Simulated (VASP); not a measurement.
# DyY2O (R-3m) in VASP: further runs

Runs on DyY2O. Level: PBE. Tasks: single point.

Everything below comes from runs of VASP 6.6.1. Logs are shortened: lines on timing, memory, paths and dates and some standing lists are left out, and cuts for length are marked.

### 1 The cell of the first run

The structure is trigonal, space group R-3m (No. 166). The conventional cell has a = 3.518 Å, b = 3.518 Å, c = 26.149 Å, α = 90.00°, β = 90.00°, γ = 120.00°. Within 3.2 Å of Y (site symmetry 3m) lie 3 O at 2.45 Å. Dy (site symmetry -3m) has 6 Dy at 3.52 Å and 6 Y at 3.61 Å within 4.6 Å. O (site symmetry -3m) has 6 Y at 2.45 Å within 3.2 Å.

The cell was generated, and may not be a known phase.

### 2 Single point, PBE

The input, INCAR:

```
PREC     = Accurate       # precision mode
ENCUT    = 600            # plane-wave cutoff, eV
EDIFF    = 1E-6           # SCF threshold, eV
ISMEAR   = 0              # smearing method
SIGMA    = 0.2            # smearing width, eV
LREAL    = F              # projectors in reciprocal space
LASPH    = T              # aspherical terms in the spheres
NELM     = 200            # most SCF steps
ALGO     = Normal         # electronic algorithm
ISIF     = 2              # what is computed and relaxed
LWAVE    = F              # write WAVECAR
LCHARG   = F              # write CHGCAR
GGA      = PE             # functional
NBANDS   = 26             # bands
GGA_COMPAT= F            
LMAXMIX  = 6              # l up to which the mixer works
```

The input, KPOINTS:

```
regular mesh
0
Gamma
  6 6 6
```

The input, POSCAR:

```
DyY2O
1.0
    1.7588582994      1.0154773102      8.7164276084
   -1.7588582994      1.0154773102      8.7164276084
    0.0000000000     -2.0309546277      8.7164276075
Y Dy O
2 1 1
Direct
    0.2191303914      0.2191303914      0.2191303914
    0.7808696086      0.7808696086      0.7808696086
    0.0000000000      0.0000000000      0.0000000000
    0.5000000000      0.5000000000      0.5000000000
```

Potentials or basis: VASP PAW PBE potentials, release 64 (Y_sv, Dy_3, O), 4f in core.

Command:

```sh
$ cat potpaw_PBE.64/Y_sv/POTCAR potpaw_PBE.64/Dy_3/POTCAR potpaw_PBE.64/O/POTCAR > POTCAR
$ mpirun -np 1 vasp_std > vasp.out
```

OUTCAR:

```text
PREC = Accurate
   ENCUT = 600
   EDIFF = 1E-6
   ISMEAR = 0
   LREAL = F
   LASPH = T
   NELM = 200
   ISIF = 2
   GGA = PE

 ion  position               nearest neighbor table
   1  0.219  0.219  0.219-   4 2.45   4 2.45   4 2.45   2 3.41   2 3.41   2 3.41   3 3.61   3 3.61
                             3 3.61
   2  0.781  0.781  0.781-   4 2.45   4 2.45   4 2.45   1 3.41   1 3.41   1 3.41   3 3.61   3 3.61
                             3 3.61
   3  0.000  0.000  0.000-   2 3.61   1 3.61   2 3.61   2 3.61   1 3.61   1 3.61
   4  0.500  0.500  0.500-   1 2.45   2 2.45   1 2.45   1 2.45   2 2.45   2 2.45

  LATTYP: Found a trigonal (rhomboedric) cell.
 ALAT       =     8.9499098843
 COS(alpha) =     0.9227578461

  Lattice vectors:

 A1 = (   1.7588582994,   1.0154773102,   8.7164276084)
 A2 = (  -1.7588582994,   1.0154773102,   8.7164276084)
 A3 = (   0.0000000000,  -2.0309546277,   8.7164276075)

Analysis of symmetry for initial positions (statically):
=====================================================================
 Subroutine PRICEL returns:
 Original cell was already a primitive cell.

 Routine SETGRP: Setting up the symmetry group for a
 trigonal (rhombohedral) supercell.

 Subroutine GETGRP returns: Found 12 space group operations
 (whereof 12 operations were pure point group operations)
 out of a pool of 12 trial point group operations.

The static configuration has the point symmetry D_3d.

Analysis of symmetry for dynamics (positions and initial velocities):
=====================================================================
 Subroutine PRICEL returns:
 Original cell was already a primitive cell.

 Routine SETGRP: Setting up the symmetry group for a
 trigonal (rhombohedral) supercell.

 Subroutine GETGRP returns: Found 12 space group operations
 (whereof 12 operations were pure point group operations)
 out of a pool of 12 trial point group operations.

The dynamic configuration has the point symmetry D_3d.

 Subroutine INISYM returns: Found 12 space group operations
 (whereof 12 operations are pure point group operations),
 and found     1 'primitive' translations

----------------------------------------------------------------------------------------

                                     Primitive cell

  volume of cell :      93.4095

  direct lattice vectors                    reciprocal lattice vectors
     1.758858299  1.015477310  8.716427608     0.284275317  0.164126431  0.038241967
    -1.758858299  1.015477310  8.716427608    -0.284275317  0.164126431  0.038241967
     0.000000000 -2.030954628  8.716427608     0.000000000 -0.328252861  0.038241966

  length of vectors
     8.949909884  8.949909884  8.949909884     0.330472978  0.330472978  0.330472978

  position of ions in fractional coordinates (direct lattice)
     0.219130391  0.219130391  0.219130391
     0.780869609  0.780869609  0.780869609
     0.000000000  0.000000000  0.000000000
     0.500000000  0.500000000  0.500000000

  ion indices of the primitive-cell ions
   primitive index   ion index
                 1           1
                 2           2
                 3           3
                 4           4

----------------------------------------------------------------------------------------

 KPOINTS: regular mesh

Automatic generation of k-mesh.
 Grid dimensions read from file:
 generate k-points for:    6    6    6

 Generating k-lattice:

  Cartesian coordinates                     Fractional coordinates (reciprocal lattice)
     0.047379219  0.027354405  0.006373661     0.166666667  0.000000000 -0.000000000
    -0.047379219  0.027354405  0.006373661     0.000000000  0.166666667 -0.000000000
     0.000000000 -0.054708810  0.006373661    -0.000000000 -0.000000000  0.166666667

  Length of vectors
     0.055078830  0.055078830  0.055078830

  Shift w.r.t. Gamma in fractional coordinates (k-lattice)
     0.000000000  0.000000000  0.000000000

 Subroutine IBZKPT returns following result:
 ===========================================

 Found     32 irreducible k-points:

 Following reciprocal coordinates:
            Coordinates               Weight
  0.000000  0.000000  0.000000      1.000000
  0.166667 -0.000000  0.000000      6.000000
  0.333333 -0.000000 -0.000000      6.000000
  0.500000 -0.000000 -0.000000      3.000000
  0.166667  0.166667  0.000000      6.000000
  0.333333  0.166667 -0.000000     12.000000
[... 16 lines left out ...]
  0.500000  0.500000  0.166667      6.000000
 -0.333333  0.500000  0.166667     12.000000
 [... further k-points ...]
   k-points           NKPTS =     32   k-points in BZ     NKDIM =     32   number of bands    NBANDS=     26
   number of dos      NEDOS =    301   number of ions     NIONS =      4
   total plane-waves  NPLWV = 373248
   dimension x,y,z NGX =    72 NGY =   72 NGZ =   72
   dimension x,y,z NGXF=   144 NGYF=  144 NGZF=  144
   ions per type =               2   1   1
   NGX,Y,Z   is equivalent  to a cutoff of  13.37, 13.37, 13.37 a.u.
   NGXF,Y,Z  is equivalent  to a cutoff of  26.75, 26.75, 26.75 a.u.
 SYSTEM =  unknown system
   PREC   = accura    normal or accurate (medium, high low for compatibility)
   ISTART =      0    job   : 0-new  1-cont  2-samecut
   ICHARG =      2    charge: 1-file 2-atom 10-const
   ISPIN  =      1    spin polarized calculation?
   LNONCOLLINEAR =      F non collinear calculations
   LSORBIT =      F    spin-orbit coupling
   LASPH  =      T    aspherical Exc in radial PAW
   ENCUT  =  600.0 eV  44.10 Ry    6.64 a.u.  17.88 17.88 17.88*2*pi/ulx,y,z
   NELM   =    200;   NELMIN=  2; NELMDL= -5     # of ELM steps
   EDIFF  = 0.1E-05   stopping-criterion for ELM
   LREAL  =      F    real-space projection
   EDIFFG = 0.1E-04   stopping-criterion for IOM
   NSW    =      0    number of steps for IOM
   IBRION =     -1    ionic relax: 0-MD 1-quasi-New 2-CG
   NFREE  =      0    steps in history (QN), initial steepest desc. (CG)
   ISIF   =      2    stress and relaxation
   ISYM   =      2    0-nonsym 1-usesym 2-fastsym
   POTIM  = 0.5000    time-step for ionic-motion
   TEBEG  =    0.0;   TEEND  =   0.0 temperature during run
   PSTRESS=    0.0 pullay stress
   NELECT =      37.0000    total number of electrons
   NUPDOWN=      -1.0000    fix difference up-down
   EMIN   =  10.00;   EMAX   =-10.00  energy-range for DOS
   EFERMI =   0.00;   METHOD = LEGACY
   ISMEAR =     0;   SIGMA  =   0.20  broadening in eV -4-tet -1-fermi 0-gaus
   EFERMI_NEDOS =   21; number of points for ismear=-14 and -15
   IALGO  =     38    algorithm
   IMIX   =      4    mixing-type and parameters
     AMIX     =   0.40;   BMIX     =  1.00
     AMIX_MAG =   1.60;   BMIX_MAG =  1.00
  volume/ion in A,a.u.               =      23.35       157.59
  Fermi-wavevector in a.u.,A,eV,Ry     =   1.202297  2.272012 19.667470  1.445518
  Thomas-Fermi vector in A             =   2.338082
   LORBIT       =      0    0 simple, 1 ext, 2 COOP (PROOUT), +10 PAW based schemes
   GGA     = PE    functional components
   LHFCALC =     F    Hartree Fock is set to
   AEXX    =    0.0000 exact exchange contribution
   IVDW    =     0    specifies the selected vdW correction
   LEPSILON=     F    determine dielectric tensor
   LRPA    =     F    only Hartree local field effects (RPA)
 non-spin polarized calculation
 Gauss-broadening in eV      SIGMA  =   0.20
  energy-cutoff  :      600.00
  volume of cell :       93.41
 maximum number of plane-waves:      3135
   NGX = 35   NGY = 35   NGZ = 35

 number of electron      36.9999999 magnetization

 Free energy of the ion-electron system (eV)
  ---------------------------------------------------
  ext. energy  EPLUGINS =         0.00000000
  ---------------------------------------------------
  free energy    TOTEN  =       -27.86720468 eV

  energy without entropy =      -27.76258356  energy(sigma->0) =      -27.81489412

 E-fermi :   4.0367     XC(G=0): -10.1536

 val. band max:        4.0360584799   @ k =   0.5000   0.3333   0.0000
 cond. band min:       4.0411932102   @ k =   0.5000   0.1667   0.1667
 fundamental gap:      0.0051347304
 Fermi energy:         4.0367188420

 k-point     1 :       0.0000    0.0000    0.0000
  band No.  band energies     occupation
      1     -38.8049      2.00000
      2     -38.7345      2.00000
      3     -19.4467      2.00000
      4     -19.1771      2.00000
      5     -18.8869      2.00000
      6     -18.8869      2.00000
[... 18 lines left out ...]
     25       6.4314      0.00000
     26       7.1666      0.00000

 k-point     2 :       0.1667   -0.0000    0.0000
  band No.  band energies     occupation
      1     -38.7857      2.00000
      2     -38.7240      2.00000
      3     -19.4114      2.00000
      4     -19.1535      2.00000
      5     -19.0259      2.00000
      6     -18.9206      2.00000
[... 18 lines left out ...]
     25       6.6801      0.00000
     26       6.8449      0.00000

 k-point     3 :       0.3333   -0.0000   -0.0000
  band No.  band energies     occupation
      1     -38.7448      2.00000
      2     -38.7051      2.00000
      3     -19.4280      2.00000
      4     -19.3129      2.00000
      5     -19.1286      2.00000
      6     -18.9869      2.00000
[... 18 lines left out ...]
     25       7.4227      0.00000
     26       7.5757      0.00000

 k-point     4 :       0.5000   -0.0000   -0.0000
  band No.  band energies     occupation
      1     -38.7207      2.00000
      2     -38.6991      2.00000
      3     -19.5153      2.00000
      4     -19.4535      2.00000
      5     -19.1108      2.00000
      6     -19.0197      2.00000
[... 18 lines left out ...]
     25       7.8879      0.00000
     26       8.3765      0.00000

 k-point     5 :       0.1667    0.1667    0.0000
  band No.  band energies     occupation
      1     -38.7857      2.00000
      2     -38.7240      2.00000
      3     -19.4202      2.00000
      4     -19.1391      2.00000
      5     -19.0226      2.00000
      6     -18.9207      2.00000
[... 18 lines left out ...]
     25       6.6299      0.00000
     26       6.9374      0.00000

 k-point     6 :       0.3333    0.1667   -0.0000
  band No.  band energies     occupation
      1     -38.7556      2.00000
      2     -38.7093      2.00000
      3     -19.3932      2.00000
      4     -19.2103      2.00000
      5     -19.1265      2.00000
      6     -18.9991      2.00000
[... 427 lines left out ...]
 k-point    21 :      -0.3333    0.3333    0.1667
  band No.  band energies     occupation
      1     -38.7211      2.00000
      2     -38.6987      2.00000
      3     -19.4318      2.00000
      4     -19.3843      2.00000
      5     -19.1005      2.00000
      6     -19.0517      2.00000
[... 18 lines left out ...]
     25       7.4359      0.00000
     26       8.1428      0.00000

 k-point    22 :      -0.1667    0.3333    0.1667
  band No.  band energies     occupation
      1     -38.7211      2.00000
      2     -38.6987      2.00000
      3     -19.4305      2.00000
      4     -19.3847      2.00000
      5     -19.1193      2.00000
      6     -19.0972      2.00000
[... 18 lines left out ...]
     25       7.4287      0.00000
     26       8.0690      0.00000

 k-point    23 :       0.5000    0.5000    0.1667
  band No.  band energies     occupation
      1     -38.7448      2.00000
      2     -38.7051      2.00000
      3     -19.4272      2.00000
      4     -19.3084      2.00000
      5     -19.1018      2.00000
      6     -18.9988      2.00000
[... 18 lines left out ...]
     25       7.3800      0.00000
     26       7.5124      0.00000

 k-point    24 :      -0.3333    0.5000    0.1667
  band No.  band energies     occupation
      1     -38.7211      2.00000
      2     -38.6987      2.00000
      3     -19.4309      2.00000
      4     -19.3833      2.00000
      5     -19.0931      2.00000
      6     -19.0771      2.00000
[... 18 lines left out ...]
     25       7.7130      0.00000
     26       8.0325      0.00000

 [... further k-points ...]
[... 5 lines left out ...]
  --------------------------------------------------------------------------------------
  -------------------------------------------------------------------------------------
  Total       -0.0201612     -0.0201612     -0.0771180      0.0000000      0.0000000      0.0000000
  in kB       -0.3458080     -0.3458080     -1.3227428      0.0000000      0.0000000      0.0000000
  external PRESSURE =      -0.6714529 kB  Pullay stress =       0.0000000 kB

 VOLUME and BASIS-vectors are now :
 -----------------------------------------------------------------------------
  energy-cutoff  :      600.00
  volume of cell :       93.41
      direct lattice vectors                 reciprocal lattice vectors
     1.758858299  1.015477310  8.716427608     0.284275317  0.164126431  0.038241967
    -1.758858299  1.015477310  8.716427608    -0.284275317  0.164126431  0.038241967
     0.000000000 -2.030954628  8.716427608     0.000000000 -0.328252861  0.038241966

 POSITION                                       TOTAL-FORCE (eV/Angst)
 -----------------------------------------------------------------------------------
      0.00000     -0.00000      5.73010         0.000000     -0.000000      0.002669
      0.00000     -0.00000     20.41918         0.000000      0.000000     -0.002669
      0.00000      0.00000      0.00000         0.000000      0.000000     -0.000000
      0.00000     -0.00000     13.07464         0.000000      0.000000     -0.000000
 -----------------------------------------------------------------------------------
    total drift:                               -0.000000     -0.000000      0.000000

  FREE ENERGIE OF THE ION-ELECTRON SYSTEM (eV)
  ---------------------------------------------------
  free  energy   TOTEN  =       -27.8672046753 eV

  energy  without entropy=      -27.7625835599  energy(sigma->0) =      -27.81489412
```

Run time: 6 min. Hardware: 1 thread of Intel Xeon Platinum 8488C (Sapphire Rapids), shared host; peak memory 0.75 GiB.

What came out:

```yaml
Free_energy: -27.8672 eV
Pressure: -0.1 GPa
Band_gap_on_the_k_mesh: zero (an odd number of electrons rules out a gap without spin polarisation)
```

Forces on the atoms (eV/Å):
```
Y    0.000  0.000  0.003
Y    0.000  0.000 -0.003
Dy   0.000  0.000  0.000
O    0.000  0.000  0.000
```

Levels at points of the mesh, in eV from the Fermi level:
```csv
k point,band 14,band 15,band 16,band 17,band 18,band 19,band 20,band 21,band 22,band 23
"(0.00, 0.00, 0.00)",-5.33,-5.33,-4.33,-1.53,-0.90,1.04,1.48,1.49,1.49,2.19
"(0.50, 0.00, 0.00)",-5.33,-5.33,-1.67,-1.15,-0.91,-0.02,0.16,0.77,2.01,2.50
"(0.50, 0.50, 0.00)",-5.33,-5.33,-1.81,-1.25,-0.84,0.15,0.46,0.54,1.94,2.50
"(0.50, 0.50, 0.50)",-5.34,-5.34,-3.97,-2.35,-0.48,0.96,1.58,1.64,1.64,2.07
```

Caveat: spin-orbit coupling is left out, which moves the levels of the heavy elements; the 4f electrons are frozen in the core, so they carry no moment and show no levels; an odd number of electrons without spin polarisation forces a metal; a magnetic or distorted state may lie lower; the run has no spin polarisation.

### 3 Single point, PBE

The input, INCAR:

```
SYSTEM = DyY2O
PREC     = Accurate       ! precision mode
ENCUT    = 600            ! plane-wave cutoff, eV
EDIFF    = 1E-6           ! SCF threshold, eV
ISMEAR   = 0              ! smearing method
SIGMA    = 0.1            ! smearing width, eV
LREAL    = .FALSE.        ! projectors in reciprocal space
LASPH    = .TRUE.         ! aspherical terms in the spheres
NELM     = 200            ! most SCF steps
ALGO     = Normal         ! electronic algorithm
ISIF     = 2              ! what is computed and relaxed
LWAVE    = .FALSE.        ! write WAVECAR
LCHARG   = .FALSE.        ! write CHGCAR
GGA      = PE             ! functional
NBANDS   = 26             ! bands
GGA_COMPAT= .FALSE.      
LMAXMIX  = 6              ! l up to which the mixer works
```

The input, KPOINTS:

```
regular mesh
0
G
  6 6 6
  0 0 0
```

The input, POSCAR:

```
DyY2O
1.0
    1.7588582994      1.0154773126      8.7164276081
   -1.7588582994      1.0154773126      8.7164276081
    0.0000000000     -2.0309546252      8.7164276081
Y Dy O
2 1 1
Direct
    0.2191303914      0.2191303914      0.2191303914
    0.7808696086      0.7808696086      0.7808696086
    0.0000000000      0.0000000000      0.0000000000
    0.5000000000      0.5000000000      0.5000000000
```

Potentials or basis: VASP PAW PBE potentials, release 64 (Y_sv, Dy_3, O), 4f in core.

Command:

```sh
$ cat potpaw_PBE.64/Y_sv/POTCAR potpaw_PBE.64/Dy_3/POTCAR potpaw_PBE.64/O/POTCAR > POTCAR
$ mpirun -np 1 vasp_std > vasp.out
```

It took 5.9 min on 1 thread of Intel Xeon Platinum 8488C (Sapphire Rapids), shared host; peak memory 0.74 GiB.

The run converged. Its results:

- Free energy: -27.8244 eV
- Pressure: -0.1 GPa
- Largest force: 0.011 eV/Å
- Band gap on the k mesh: zero (an odd number of electrons rules out a gap without spin polarisation)

Forces on the atoms (eV/Å):
```
Y    0.000  0.000  0.011
Y    0.000  0.000 -0.011
Dy   0.000  0.000  0.000
O    0.000  0.000  0.000
```

Stress tensor (GPa, compression positive):
```
-0.02  0.00  0.00
 0.00 -0.02  0.00
 0.00  0.00 -0.21
```

Levels at points of the mesh, in eV from the Fermi level:
```
           k point  band 14  band 15  band 16  band 17  band 18  band 19  band 20  band 21  band 22  band 23
(0.00, 0.00, 0.00)    -5.35    -5.35    -4.33    -1.54    -0.91     1.02     1.47     1.48     1.48     2.18
(0.50, 0.00, 0.00)    -5.35    -5.34    -1.67    -1.16    -0.92    -0.03     0.15     0.76     2.00     2.49
(0.50, 0.50, 0.00)    -5.35    -5.34    -1.81    -1.26    -0.85     0.14     0.45     0.53     1.93     2.49
(0.50, 0.50, 0.50)    -5.35    -5.35    -3.97    -2.36    -0.49     0.95     1.57     1.63     1.63     2.07
```

Caveat: spin-orbit coupling is left out, which moves the levels of the heavy elements; the 4f electrons are frozen in the core, so they carry no moment and show no levels; an odd number of electrons without spin polarisation forces a metal; a magnetic or distorted state may lie lower; the run has no spin polarisation. With open d or f shells a metallic result of PBE can be an artefact of self-interaction; +U or a hybrid may open a gap.

The gap in the log of VASP goes by the Fermi energy; the results here count the filled bands.